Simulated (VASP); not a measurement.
# Ga4P4CO in VASP: a series of runs

The runs below take Ga4P4CO through single point, with PBE+D3(BJ).

All numbers are computed with VASP 6.6.1; they aren't measurements. Logs are shortened: lines on timing, memory, paths and dates and some standing lists are left out, and cuts for length are marked.

### Step 1. The cell of the first run

The cell holds a slab with vacuum, 10 atoms: a = 7.762 Å, b = 7.762 Å, c = 18.397 Å, α = 90.00°, β = 90.00°, γ = 120.00°.

### Step 2. Single point, PBE+D3(BJ)

File INCAR:

```
PREC = Accurate
ENCUT = 520
EDIFF = 1E-6
ISMEAR = 0
SIGMA = 0.05
LREAL = F
LASPH = T
NELM = 120
ALGO = Normal
ISIF = 2
LWAVE = F
LCHARG = T
LDIPOL = T
IDIPOL = 3
DIPOL = 0.5 0.5 0.250
GGA = PE
IVDW = 12
LELF = T
LVHAR = T
LVACPOTAV = T
NBANDS = 52
GGA_COMPAT = F
NELMDL = -8
```

File KPOINTS:

```
Automatic mesh
0
Gamma
  6 6 1
```

File POSCAR:

```
Ga4P4CO
1.0
    7.7624158061      0.0000000000      0.0000000000
   -3.8812079030      6.7224492828      0.0000000000
    0.0000000000      0.0000000000     18.3968054281
Ga P C O
4 4 1 1
Direct
    0.1666666667      0.3333333333      0.2389983112
    0.1666666667      0.8333333333      0.2389983112
    0.6666666667      0.3333333333      0.2389983112
    0.6666666667      0.8333333333      0.2389983112
    0.3333333333      0.1666666667      0.2174290540
    0.3333333333      0.6666666667      0.2174290540
    0.8333333333      0.1666666667      0.2174290540
    0.8333333333      0.6666666667      0.2174290540
    0.4415763536      0.5584236464      0.3346670949
    0.5584236464      0.4415763536      0.3346670949
```

Potentials or basis: VASP PAW PBE potentials, release 64 (Ga_d, P, C, O).

Started as:

```console
> cat potpaw_PBE.64/Ga_d/POTCAR potpaw_PBE.64/P/POTCAR potpaw_PBE.64/C/POTCAR potpaw_PBE.64/O/POTCAR > POTCAR
> mpirun -np 1 vasp_std > vasp.out
```

OUTCAR:

```text
PREC = Accurate
   ENCUT = 520
   EDIFF = 1E-6
   ISMEAR = 0
   LREAL = F
   LASPH = T
   NELM = 120
   ISIF = 2
   GGA = PE
   IVDW = 12
   NELMDL = -8
 IVDW          = 12

 ion  position               nearest neighbor table
   1  0.167  0.333  0.239-   5 2.28   6 2.28   7 2.28
   2  0.167  0.833  0.239-   6 2.28   5 2.28   8 2.28
   3  0.667  0.333  0.239-   7 2.28   8 2.28   5 2.28  10 2.28
   4  0.667  0.833  0.239-   8 2.28   7 2.28   6 2.28
   5  0.333  0.167  0.217-   1 2.28   2 2.28   3 2.28
   6  0.333  0.667  0.217-   2 2.28   1 2.28   4 2.28
   7  0.833  0.167  0.217-   3 2.28   4 2.28   1 2.28
   8  0.833  0.667  0.217-   4 2.28   3 2.28   2 2.28
   9  0.442  0.558  0.335-  10 1.57
  10  0.558  0.442  0.335-   9 1.57   3 2.28

  LATTYP: Found a hexagonal cell.
 ALAT       =     7.7624158061
 C/A-ratio  =     2.3699845367

  Lattice vectors:

 A1 = (   7.7624158061,   0.0000000000,   0.0000000000)
 A2 = (  -3.8812079030,   6.7224492828,   0.0000000000)
 A3 = (   0.0000000000,   0.0000000000,  18.3968054281)

Analysis of symmetry for initial positions (statically):
=====================================================================
 Subroutine PRICEL returns:
 Original cell was already a primitive cell.

 Routine SETGRP: Setting up the symmetry group for a
 hexagonal supercell.

 Subroutine GETGRP returns: Found  2 space group operations
 (whereof  2 operations were pure point group operations)
 out of a pool of 24 trial point group operations.

The static configuration has the point symmetry C_1h.

Analysis of symmetry for dynamics (positions and initial velocities):
=====================================================================
 Subroutine PRICEL returns:
 Original cell was already a primitive cell.

 Routine SETGRP: Setting up the symmetry group for a
 hexagonal supercell.

 Subroutine GETGRP returns: Found  2 space group operations
 (whereof  2 operations were pure point group operations)
 out of a pool of 24 trial point group operations.

The dynamic configuration has the point symmetry C_1h.

 Subroutine INISYM returns: Found  2 space group operations
 (whereof  2 operations are pure point group operations),
 and found     1 'primitive' translations

----------------------------------------------------------------------------------------

                                     Primitive cell

  volume of cell :     959.9903

  direct lattice vectors                    reciprocal lattice vectors
     7.762415806  0.000000000  0.000000000     0.128825874  0.074377653  0.000000000
    -3.881207903  6.722449283  0.000000000     0.000000000  0.148755306  0.000000000
     0.000000000  0.000000000 18.396805428     0.000000000  0.000000000  0.054357263

  length of vectors
     7.762415806  7.762415806 18.396805428     0.148755306  0.148755306  0.054357263

  position of ions in fractional coordinates (direct lattice)
     0.166666667  0.333333333  0.238998311
     0.166666667  0.833333333  0.238998311
     0.666666667  0.333333333  0.238998311
     0.666666667  0.833333333  0.238998311
     0.333333333  0.166666667  0.217429054
     0.333333333  0.666666667  0.217429054
     0.833333333  0.166666667  0.217429054
     0.833333333  0.666666667  0.217429054
     0.441576354  0.558423646  0.334667095
     0.558423646  0.441576354  0.334667095

  ion indices of the primitive-cell ions
   primitive index   ion index
                 1           1
                 2           2
                 3           3
                 4           4
                 5           5
                 6           6
                 7           7
                 8           8
                 9           9
                10          10

----------------------------------------------------------------------------------------

 KPOINTS: Automatic mesh

Automatic generation of k-mesh.
 Grid dimensions read from file:
 generate k-points for:    6    6    1

 Generating k-lattice:

  Cartesian coordinates                     Fractional coordinates (reciprocal lattice)
     0.021470979  0.012396275  0.000000000     0.166666667  0.000000000  0.000000000
     0.000000000  0.024792551  0.000000000     0.000000000  0.166666667  0.000000000
     0.000000000  0.000000000  0.054357263     0.000000000  0.000000000  1.000000000

  Length of vectors
     0.024792551  0.024792551  0.054357263

  Shift w.r.t. Gamma in fractional coordinates (k-lattice)
     0.000000000  0.000000000  0.000000000

 Subroutine IBZKPT returns following result:
 ===========================================

 Found     13 irreducible k-points:

 Following reciprocal coordinates:
            Coordinates               Weight
  0.000000  0.000000  0.000000      1.000000
  0.166667 -0.000000  0.000000      4.000000
 -0.166667  0.166667  0.000000      2.000000
  0.333333  0.000000  0.000000      4.000000
 -0.333333  0.333333  0.000000      2.000000
  0.500000  0.000000  0.000000      2.000000
  0.500000  0.500000  0.000000      1.000000
  0.166667  0.166667  0.000000      2.000000
 -0.166667  0.333333  0.000000      4.000000
  0.333333  0.166667  0.000000      4.000000
 -0.166667  0.500000  0.000000      4.000000
  0.500000  0.333333  0.000000      4.000000
  0.333333  0.333333  0.000000      2.000000
   k-points           NKPTS =     13   k-points in BZ     NKDIM =     13   number of bands    NBANDS=     52
   number of dos      NEDOS =    301   number of ions     NIONS =     10
   total plane-waves  NPLWV = 504000
   dimension x,y,z NGX =    60 NGY =   60 NGZ =  140
   dimension x,y,z NGXF=   120 NGYF=  120 NGZF=  280
   ions per type =               4   4   1   1
   NGX,Y,Z   is equivalent  to a cutoff of  12.85, 12.85, 12.65 a.u.
   NGXF,Y,Z  is equivalent  to a cutoff of  25.70, 25.70, 25.30 a.u.
 SYSTEM =  unknown system
   PREC   = accura    normal or accurate (medium, high low for compatibility)
   ISTART =      0    job   : 0-new  1-cont  2-samecut
   ICHARG =      2    charge: 1-file 2-atom 10-const
   ISPIN  =      1    spin polarized calculation?
   LNONCOLLINEAR =      F non collinear calculations
   LSORBIT =      F    spin-orbit coupling
   LASPH  =      T    aspherical Exc in radial PAW
   ENCUT  =  520.0 eV  38.22 Ry    6.18 a.u.  14.43 14.43 34.21*2*pi/ulx,y,z
   NELM   =    120;   NELMIN=  2; NELMDL= -8     # of ELM steps
   EDIFF  = 0.1E-05   stopping-criterion for ELM
   LREAL  =      F    real-space projection
   EDIFFG = 0.1E-04   stopping-criterion for IOM
   NSW    =      0    number of steps for IOM
   IBRION =     -1    ionic relax: 0-MD 1-quasi-New 2-CG
   NFREE  =      0    steps in history (QN), initial steepest desc. (CG)
   ISIF   =      2    stress and relaxation
   ISYM   =      2    0-nonsym 1-usesym 2-fastsym
   POTIM  = 0.5000    time-step for ionic-motion
   TEBEG  =    0.0;   TEEND  =   0.0 temperature during run
   PSTRESS=    0.0 pullay stress
   NELECT =      82.0000    total number of electrons
   NUPDOWN=      -1.0000    fix difference up-down
   EMIN   =  10.00;   EMAX   =-10.00  energy-range for DOS
   EFERMI =   0.00;   METHOD = LEGACY
   ISMEAR =     0;   SIGMA  =   0.05  broadening in eV -4-tet -1-fermi 0-gaus
   EFERMI_NEDOS =   21; number of points for ismear=-14 and -15
   IALGO  =     38    algorithm
   IMIX   =      4    mixing-type and parameters
     AMIX     =   0.40;   BMIX     =  1.00
     AMIX_MAG =   1.60;   BMIX_MAG =  1.00
  volume/ion in A,a.u.               =      96.00       647.83
  Fermi-wavevector in a.u.,A,eV,Ry     =   0.720981  1.362457  7.072494  0.519814
  Thomas-Fermi vector in A             =   1.810572
   LORBIT       =      0    0 simple, 1 ext, 2 COOP (PROOUT), +10 PAW based schemes
   GGA     = PE    functional components
   LHFCALC =     F    Hartree Fock is set to
   AEXX    =    0.0000 exact exchange contribution
   IVDW    =    12    specifies the selected vdW correction
   LEPSILON=     F    determine dielectric tensor
   LRPA    =     F    only Hartree local field effects (RPA)
 non-spin polarized calculation
 Gauss-broadening in eV      SIGMA  =   0.05
  energy-cutoff  :      520.00
  volume of cell :      959.99
 maximum number of plane-waves:     25887
 NGX is ok and might be reduce to    60
   NGX = 29   NGY = 29   NGZ = 69

 dipolmoment           0.000000      0.000000     -0.003432 electrons x Angstroem

 number of electron      82.0000009 magnetization

 dipolmoment           0.000000      0.000000      0.006439 electrons x Angstroem

 Free energy of the ion-electron system (eV)
  ---------------------------------------------------
  ext. energy  EPLUGINS =         0.00000000
  ---------------------------------------------------
  free energy    TOTEN  =       -43.26634664 eV

  energy without entropy =      -43.26634658  energy(sigma->0) =      -43.26634661

 E-fermi :  -3.5894     XC(G=0):  -2.5925

 val. band max:       -3.7601591513   @ k =   0.5000   0.3333   0.0000
 cond. band min:      -3.4295806511   @ k =   0.0000   0.0000   0.0000
 fundamental gap:      0.3305785002
 Fermi energy:        -3.5894336122

 k-point     1 :       0.0000    0.0000    0.0000
  band No.  band energies     occupation
      1     -22.2199      2.00000
      2     -18.5478      2.00000
      3     -18.5035      2.00000
      4     -18.4785      2.00000
      5     -18.4701      2.00000
      6     -18.4300      2.00000
[... 44 lines left out ...]
     51       0.7208      0.00000
     52       1.0616      0.00000

 k-point     2 :       0.1667   -0.0000    0.0000
  band No.  band energies     occupation
      1     -22.2199      2.00000
      2     -18.5436      2.00000
      3     -18.5029      2.00000
      4     -18.4773      2.00000
      5     -18.4687      2.00000
      6     -18.4314      2.00000
[... 597 lines left out ...]
 k-point    13 :       0.3333    0.3333    0.0000
  band No.  band energies     occupation
      1     -22.2197      2.00000
      2     -18.5318      2.00000
      3     -18.5022      2.00000
      4     -18.4709      2.00000
      5     -18.4637      2.00000
      6     -18.4359      2.00000
[... 44 lines left out ...]
     51       1.1173      0.00000
     52       1.2628      0.00000

------------------------ aborting loop because EDIFF is reached ----------------------------------------

 Edisp (eV)   -1.25497

 E8    (eV) :    -0.5489

  FORCE on cell =-STRESS in cart. coord.  units (eV):
  Direction    XX          YY          ZZ          XY          YZ          ZX
  --------------------------------------------------------------------------------------
  -------------------------------------------------------------------------------------
  Total     -10.13381    -1.65291     3.51082     7.34467     0.40569    -0.70268
  in kB     -16.91284    -2.75863     5.85939    12.25790     0.67708    -1.17273
  external pressure =       -4.60 kB  Pullay stress =        0.00 kB

 VOLUME and BASIS-vectors are now :
 -----------------------------------------------------------------------------
  energy-cutoff  :      520.00
  volume of cell :      959.99
      direct lattice vectors                 reciprocal lattice vectors
     7.762415806  0.000000000  0.000000000     0.128825874  0.074377653  0.000000000
    -3.881207903  6.722449283  0.000000000     0.000000000  0.148755306  0.000000000
     0.000000000  0.000000000 18.396805428     0.000000000  0.000000000  0.054357263

 POSITION                                       TOTAL-FORCE (eV/Angst)
 -----------------------------------------------------------------------------------
      0.00000      2.24082      4.39681         0.141542     -0.600014     -0.057606
     -1.94060      5.60204      4.39681        -0.573709      0.331231     -0.150495
      3.88121      2.24082      4.39681        -0.494345      0.285410      0.536335
      1.94060      5.60204      4.39681         0.590398      0.177428     -0.057606
      1.94060      1.12041      4.00000        -0.231715     -0.820917     -0.709706
     -0.00000      4.48163      4.00000         0.176753     -0.102048     -0.479790
      5.82181      1.12041      4.00000         0.060179     -0.034744      0.024219
      3.88121      4.48163      4.00000         0.595077      0.611130     -0.709706
      1.26034      3.75397      6.15681         7.089597     -4.093181      1.065945
      2.62087      2.96847      6.15681        -7.353778      4.245706      0.538411
 -----------------------------------------------------------------------------------
    total drift:                               -0.000003      0.000001     -0.000361

  FREE ENERGIE OF THE ION-ELECTRON SYSTEM (eV)
  ---------------------------------------------------
  free  energy   TOTEN  =       -44.5213186128 eV

  energy  without entropy=      -44.5213185517  energy(sigma->0) =      -44.52131858

 vacuum level on the upper side and lower side of the slab         1.899         1.877
```

It took 25 min on 1 thread of Intel Xeon Platinum 8488C (Sapphire Rapids), shared host; peak memory 1.3 GiB.

Results:

```
Free energy                : -44.5213 eV
Largest force              : 8.508 eV/Å
Band gap on the k mesh     : 0.33 eV (least direct gap 0.34 eV)
Dispersion energy per atom : -0.125 eV
```

Forces on the atoms (eV/Å):
```
Ga   0.142 -0.600 -0.058
Ga  -0.574  0.331 -0.150
Ga  -0.494  0.285  0.536
Ga   0.590  0.177 -0.058
P   -0.232 -0.821 -0.710
P    0.177 -0.102 -0.480
P    0.060 -0.035  0.024
P    0.595  0.611 -0.710
C    7.090 -4.093  1.066
O   -7.354  4.246  0.538
```

### Step 3. Single point, PBE+D3(BJ)

File INCAR:

```
SYSTEM = Ga4P4CO
PREC = Accurate
ENCUT = 520
EDIFF = 1E-6
ISMEAR = 0
SIGMA = 0.05
LREAL = .False.
LASPH = .True.
NELM = 120
ALGO = Normal
ISIF = 2
LWAVE = .False.
LCHARG = .False.
LDIPOL = .True.
IDIPOL = 3
DIPOL = 0.5 0.5 0.270
GGA = PE
IVDW = 12
NBANDS = 52
GGA_COMPAT = .False.
NELMDL = -8
```

File KPOINTS:

```
regular mesh
0
Gamma
  6 6 1
  0 0 0
```

POSCAR: that of step 2 with these lines changed.

```diff
@@ -16,3 +16,3 @@
     0.8333333333      0.6666666667      0.2174290540
-    0.4415763536      0.5584236464      0.3346670949
-    0.5584236464      0.4415763536      0.3346670949
+    0.4576047378      0.5423952622      0.4346844597
+    0.5423952622      0.4576047378      0.4346844597
```

Potentials or basis: VASP PAW PBE potentials, release 64 (Ga_d, P, C, O).

Started as:

```console
> cat potpaw_PBE.64/Ga_d/POTCAR potpaw_PBE.64/P/POTCAR potpaw_PBE.64/C/POTCAR potpaw_PBE.64/O/POTCAR > POTCAR
> mpirun -np 1 vasp_std > vasp.out
```

Wall time 53 min (1 thread of Intel Xeon 8259CL, shared host); peak memory 1.3 GiB.

The run converged. Its results:

* Free energy: -48.9855 eV
* Largest force: 0.425 eV/Å
* Band gap on the k mesh: 1.77 eV (least direct gap 2.13 eV)
* Dispersion energy per atom: -0.114 eV

Forces in eV/Å, atoms in the order of the input:
```
Ga  -0.006  0.000  0.001
Ga   0.000  0.000  0.018
Ga   0.003 -0.002  0.017
Ga  -0.003  0.005  0.001
P   -0.005  0.006  0.002
P    0.012 -0.007 -0.001
P    0.003 -0.002  0.000
P   -0.008  0.001  0.002
C   -0.366  0.211 -0.030
O    0.368 -0.212 -0.012
```

Levels at points of the mesh, in eV from the valence-band top:
```csv
k point,band 37,band 38,band 39,band 40,band 41,band 42,band 43,band 44,band 45,band 46
"(0.00, 0.00, 0.00)",-0.43,-0.43,-0.43,-0.42,-0.42,1.77,2.02,2.05,2.08,2.60
"(0.50, 0.00, 0.00)",-1.49,-1.28,-1.27,-0.46,-0.45,2.49,2.51,2.78,2.82,2.95
"(0.50, 0.50, 0.00)",-1.50,-1.28,-1.27,-0.46,-0.45,2.47,2.58,2.77,2.83,2.91
```

[end of part 1 of 2]
